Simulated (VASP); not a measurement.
# MgSe in VASP: further runs, part 2 of 2

VASP 6.6.1. Earlier steps stand in the parts before.

## Step 4: Single point, r2SCAN+rVV10

The input, POSCAR:

```
MgSe
1.0
    2.0959613049      1.2101038236      3.4227069163
   -2.0959613049      1.2101038236      3.4227069163
    0.0000000000     -2.4202076472      3.4227069163
Mg Se
1 1
Direct
    1.0412145088      1.0412145088      1.0412145088
    0.2912184912      0.2912184912      0.2912184912
```

The input, INCAR.step1:

```
PREC = Accurate
ENCUT = 660
ISMEAR = -1
SIGMA = 0.03
LREAL = False
LASPH = True
NELM = 120
NBANDS = 11
GGA = PE
ALGO = Normal
EDIFF = 1E-5
LWAVE = True
LCHARG = False
GGA_COMPAT = False
```

The input, INCAR.step2:

```
PREC = Accurate
ENCUT = 660
EDIFF = 1E-6
ISMEAR = -1
SIGMA = 0.03
LREAL = False
LASPH = True
NELM = 120
ALGO = Normal
ISIF = 2
LWAVE = False
LCHARG = False
METAGGA = R2SCAN
LMIXTAU = True
LUSE_VDW = True
IVDW_NL = 2
BPARAM = 11.95
CPARAM = 0.0093
NBANDS = 11
ISTART = 1
GGA_COMPAT = False
```

The input, KPOINTS:

```
Automatic mesh
0
Gamma
  8 8 8
```

Potentials or basis: VASP PAW PBE potentials, release 64 (Mg, Se).

The run is started by

```console
$ cat potpaw_PBE.64/Mg/POTCAR potpaw_PBE.64/Se/POTCAR > POTCAR
$ cp INCAR.step1 INCAR
$ mpirun -np 1 vasp_std > vasp.out
$ cp INCAR.step2 INCAR
$ mpirun -np 1 vasp_std > vasp.out
```

OUTCAR:

```text
PREC = Accurate
   ENCUT = 660
   EDIFF = 1E-6
   ISMEAR = -1
   LREAL = False
   LASPH = True
   NELM = 120
   ISIF = 2
   METAGGA = R2SCAN
   IVDW_NL = 2
   BPARAM = 11.95
   ISTART = 1

 ion  position               nearest neighbor table
   1  0.041  0.041  0.041-   2 2.57   2 2.57   2 2.57   2 2.57
   2  0.291  0.291  0.291-   1 2.57   1 2.57   1 2.57   1 2.57

  LATTYP: Found a face centered cubic cell.
 ALAT       =     5.9282927880

  Lattice vectors:

 A1 = (   2.0959613049,   1.2101038236,   3.4227069163)
 A2 = (  -2.0959613049,   1.2101038236,   3.4227069163)
 A3 = (   0.0000000000,  -2.4202076472,   3.4227069163)

Analysis of symmetry for initial positions (statically):
=====================================================================
 Subroutine PRICEL returns:
 Original cell was already a primitive cell.

 Routine SETGRP: Setting up the symmetry group for a
 face centered cubic supercell.

 Subroutine GETGRP returns: Found  6 space group operations
[... 164 lines left out ...]
  energy without entropy =      -21.09648730  energy(sigma->0) =      -21.09648730

 E-fermi :   1.0502     XC(G=0):  -8.6300

 val. band max:        0.4070904275   @ k =   0.0000   0.0000   0.0000
 cond. band min:       3.7032727021   @ k =   0.0000   0.0000   0.0000
 fundamental gap:      3.2961822747
 Fermi energy:         1.0501813657

 k-point     1 :       0.0000    0.0000    0.0000
  band No.  band energies     occupation
      1     -11.6315      2.00000
      2       0.4071      2.00000
      3       0.4071      2.00000
      4       0.4071      2.00000
      5       3.7033      0.00000
      6       8.1712      0.00000
      7       8.1714      0.00000
      8       8.1714      0.00000
      9      11.3463      0.00000
     10      11.3463      0.00000
     11      13.0226      0.00000
[... 309 lines left out ...]
 k-point    24 :       0.1250    0.1250    0.3750
  band No.  band energies     occupation
      1     -11.2271      2.00000
      2      -1.9132      2.00000
      3      -0.3539      2.00000
      4       0.2054      2.00000
      5       5.9112      0.00000
      6       7.7286      0.00000
      7       8.3601      0.00000
      8       8.5112      0.00000
      9      10.1811      0.00000
     10      12.3802      0.00000
     11      13.1749      0.00000

 [... further k-points ...]
[... 5 lines left out ...]
  --------------------------------------------------------------------------------------
  -------------------------------------------------------------------------------------
  Total       -0.0505249     -0.0505249     -0.0507443      0.0000000      0.0000000      0.0000000
  in kB       -1.5541380     -1.5541380     -1.5608848      0.0000000      0.0000000      0.0000000
  external PRESSURE =      -1.5563869 kB  Pullay stress =       0.0000000 kB

 VOLUME and BASIS-vectors are now :
 -----------------------------------------------------------------------------
  energy-cutoff  :      660.00
  volume of cell :       52.09
      direct lattice vectors                 reciprocal lattice vectors
     2.095961305  1.210103824  3.422706916     0.238554022  0.137729229  0.097388804
    -2.095961305  1.210103824  3.422706916    -0.238554022  0.137729229  0.097388804
     0.000000000 -2.420207647  3.422706916     0.000000000 -0.275458458  0.097388804

 POSITION                                       TOTAL-FORCE (eV/Angst)
 -----------------------------------------------------------------------------------
      0.00000      0.00000      0.42320         0.000000      0.000000     -0.000221
      0.00000      0.00000      2.99027         0.000000     -0.000000      0.000221
 -----------------------------------------------------------------------------------
    total drift:                               -0.000000      0.000000     -0.001930

  FREE ENERGIE OF THE ION-ELECTRON SYSTEM (eV)
  ---------------------------------------------------
  free  energy   TOTEN  =       -21.0964872998 eV

  energy  without entropy=      -21.0964872998  energy(sigma->0) =      -21.09648730
```

OUTCAR.step1:

```text
PREC = Accurate
   ENCUT = 660
   ISMEAR = -1
   LREAL = False
   LASPH = True
[... 556 lines left out ...]
      0.00000      0.00000      0.42320         0.000000     -0.000000      0.000246
      0.00000      0.00000      2.99027         0.000000      0.000000     -0.000246
 -----------------------------------------------------------------------------------
    total drift:                               -0.000000     -0.000000      0.000002

  FREE ENERGIE OF THE ION-ELECTRON SYSTEM (eV)
  ---------------------------------------------------
  free  energy   TOTEN  =        -7.5118504803 eV

  energy  without entropy=       -7.5118504803  energy(sigma->0) =       -7.51185048
```

OSZICAR.step1:

```text
N       E                     dE             d eps       ncg     rms          rms(c)
DAV:   1     0.288458804449E+02    0.28846E+02   -0.34892E+03  1430   0.678E+02
DAV:   2    -0.566782746335E+01   -0.34514E+02   -0.33080E+02  1742   0.101E+02
DAV:   3    -0.784531539293E+01   -0.21775E+01   -0.21741E+01  1742   0.276E+01
DAV:   4    -0.786198191621E+01   -0.16667E-01   -0.16666E-01  1667   0.288E+00
DAV:   5    -0.786212587387E+01   -0.14396E-03   -0.14396E-03  1706   0.264E-01    0.300E+00
DAV:   6    -0.754119413269E+01    0.32093E+00   -0.66979E-01  1541   0.290E+00    0.183E+00
DAV:   7    -0.750654296900E+01    0.34651E-01   -0.25561E-01  1637   0.194E+00    0.103E+00
DAV:   8    -0.751196858677E+01   -0.54256E-02   -0.14196E-02  1607   0.627E-01    0.369E-01
DAV:   9    -0.751172926624E+01    0.23932E-03   -0.50538E-04  1652   0.109E-01    0.193E-01
DAV:  10    -0.751184062521E+01   -0.11136E-03   -0.51390E-04  1565   0.959E-02    0.274E-02
DAV:  11    -0.751185048028E+01   -0.98551E-05   -0.61068E-05  1646   0.309E-02
   1 F= -.75118505E+01 E0= -.75118505E+01  d E =-.125511E-10
```

It took 3 min on 1 thread of AMD EPYC 7R13 (Zen 3), shared host; peak memory 0.4 GiB.

Results:

| Quantity | Value |
| --- | --- |
| Free energy | -21.0965 eV |
| Pressure | -0.2 GPa |
| Band gap on the k mesh | 3.30 eV, direct |

Levels at points of the mesh, in eV from the valence-band top:
| k point | band 2 | band 3 | band 4 | band 5 | band 6 | band 7 |
| --- | --- | --- | --- | --- | --- | --- |
| (0.00, 0.00, 0.00) | 0.00 | 0.00 | 0.00 | 3.30 | 7.76 | 7.76 |
| (0.50, 0.00, 0.00) | -3.26 | -0.37 | -0.37 | 4.89 | 7.50 | 7.50 |
| (0.50, 0.50, 0.50) | -3.26 | -0.37 | -0.37 | 4.89 | 7.50 | 7.50 |
| (0.50, 0.50, 0.00) | -2.97 | -1.14 | -1.14 | 3.80 | 5.48 | 11.68 |

Caveat: the PAW data sets were made with another functional, which shifts forces and pressure a little.

## Step 5: Summary

```tsv
level	cell	k mesh	cutoff (eV)	gap on the mesh (eV)	pressure (GPa)
r2SCAN+rVV10	a = 4.192 Å, angles 60.0°, 2 atoms	6 × 6 × 6	660	3.30	-0.2
PBEsol	a = 4.198 Å, angles 60.0°, 2 atoms	8 × 8 × 8	600	2.52	0.0
r2SCAN+rVV10	a = 4.192 Å, angles 60.0°, 2 atoms	8 × 8 × 8	660	3.30	-0.2
```

Alike in all rows: task single point; potentials or basis VASP PAW PBE potentials, release 64 (Mg, Se); no spin polarisation; smearing fermi-dirac 0.03 eV.

Caveats: the PAW data sets were made with another functional, which shifts forces and pressure a little.

Total energies depend on the potentials used, so only differences within one code and one set of settings carry meaning.
